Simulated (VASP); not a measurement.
Set up this calculation in VASP 6.6.1, as the native input.

```
Task                   : single point
Functional             : PBEsol
Potentials or basis    : VASP PAW PBE potentials, release 64 (K_sv, Br)
Cutoff                 : 520 eV
k mesh                 : 6 × 6 × 1
Occupations            : gaussian, width 0.02 eV
Spin                   : no spin polarisation
Dipole correction      : no
Further INCAR settings : ALGO = Normal; EDIFF = 1e-06; NBANDS = 60
```

The structure of KBr lies in POSCAR:

```
KBr
1.0
    4.5812863532      0.0000000000      0.0000000000
   -2.2906431766      3.9675103639      0.0000000000
    0.0000000000      0.0000000000     23.2641360193
K Br
6 6
Direct
    0.0000000000      0.0000000000     -0.0011429740
    0.3333333333      0.6666666667      0.1666666667
    0.0000000000      0.0000000000      0.3344763073
    0.6666666667      0.3333333333      0.4988570260
    0.3333333333      0.6666666667      0.6666666667
    0.6666666667      0.3333333333      0.8344763073
    0.6666666667      0.3333333333      0.0812515305
    0.6666666667      0.3333333333      0.2520818028
    0.3333333333      0.6666666667      0.4166666667
    0.0000000000      0.0000000000      0.5812515305
    0.0000000000      0.0000000000      0.7520818028
    0.3333333333      0.6666666667      0.9166666667
```

The input as run:

INCAR

```
SYSTEM = KBr
PREC = Accurate ; ENCUT = 520
EDIFF = 1E-6 ; ISMEAR = 0
SIGMA = 0.02 ; LREAL = .FALSE.
LASPH = .TRUE. ; NELM = 60
ALGO = Normal ; ISIF = 2
LWAVE = .FALSE. ; LCHARG = .FALSE.
GGA = PS ; NBANDS = 60
```

KPOINTS

```
regular mesh
0
G
  6 6 1
  0 0 0
```

Potentials or basis: VASP PAW PBE potentials, release 64 (K_sv, Br).

Launch:

```console
$ cat potpaw_PBE.64/K_sv/POTCAR potpaw_PBE.64/Br/POTCAR > POTCAR
$ mpirun -np 1 vasp_std > vasp.out
```

Results of the run:

```yaml
Pressure: 0.1 GPa
Largest_force: 0.004 eV/Å
Band_gap_on_the_k_mesh: 4.20 eV
```

Caveat: the PAW data sets were made with another functional, which shifts forces and pressure a little.

It took 3.2 min on 1 thread of AMD EPYC 9R45 96-Core Processor (Zen 5), with other jobs on the host, peak memory 0.54 GiB.
